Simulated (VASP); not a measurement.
Input of a VASP 6.6.1 run:

File INCAR:

```
SYSTEM = MnO
ALGO     = Normal         ! electronic algorithm
EDIFF    = 1E-8           ! SCF threshold, eV
ENCUT    = 600            ! plane-wave cutoff, eV
IBRION   = 6              ! ionic algorithm
ISIF     = 3              ! what is computed and relaxed
ISMEAR   = -1             ! smearing method
ISPIN    = 2              ! spin polarisation
LASPH    = .TRUE.         ! aspherical terms in the spheres
LCHARG   = .FALSE.        ! write CHGCAR
LMAXMIX  = 4              ! l up to which the mixer works
LORBIT   = 11             ! projections on sites
LREAL    = .FALSE.        ! projectors in reciprocal space
LWAVE    = .FALSE.        ! write WAVECAR
MAGMOM   = 4 0            ! initial moments
NELM     = 150            ! most SCF steps
NFREE    = 2            
NSW      = 1              ! ionic steps
POTIM    = 0.015          ! step
PREC     = Accurate       ! precision mode
SIGMA    = 0.05           ! smearing width, eV
```

File KPOINTS:

```
k-points
0
G
  7 7 7
  0 0 0
```

Contents of POSCAR:

```
MnO
1.0
    0.0000000000      2.2239077028      2.2239077028
    2.2239077028      0.0000000000      2.2239077028
    2.2239077028      2.2239077028      0.0000000000
Mn O
1 1
Direct
    0.0000000000      0.0000000000      0.0000000000
    0.5000000000      0.5000000000      0.5000000000
```

Potentials or basis: VASP PAW LDA potentials, release 64 (Mn_pv, O).

Run with:

```bash
$ cat potpaw_LDA.64/Mn_pv/POTCAR potpaw_LDA.64/O/POTCAR > POTCAR
$ mpirun -np 1 vasp_std > vasp.out
```

Predict the elastic constants C11, C12, C44.

110, 95, 69 GPa.

What does it give for the Voigt bulk modulus?

100 GPa.

Predict the highest phonon frequency at Γ, LO-TO splitting left out.

271 cm⁻¹.

Elastic tensor in Voigt notation (GPa, in the Cartesian axes of the cell as first typed):
```
110  95  95   0   0   0
 95 110  95   0   0   0
 95  95 110   0   0   0
  0   0   0  69   0   0
  0   0   0   0  69   0
  0   0   0   0   0  69
```

Note on the elastic constants: the cell is under a tension of 17.3 GPa (a pressure of −17.3 GPa), the mean of the first three numbers on OUTCAR's first "in kB" line. VASP's IBRION = 6 tables leave the pressure out of the nine constants of the upper-left block (C11, C12, …, C33). This is a convention, and it matters only for a stressed cell: the moduli and the test of stability need the slopes of stress against strain, which include it. So 17.3 GPa was taken from those nine, and the others, such as C44, are unchanged. That makes C11 110 GPa in place of 127, and the Voigt bulk modulus 100 GPa in place of 118.

Caveat: the cell is under stress, which shifts elastic constants; a cell with one magnetic atom can't hold antiferromagnetic order, which such compounds often take.

The LDA elastic-constant run behind this (2 atoms in its input) took 11 min (wall time) on one MPI rank of Intel Xeon Platinum 8124M (Skylake/Cascade Lake). The host was shared with other jobs, which can slow a run.
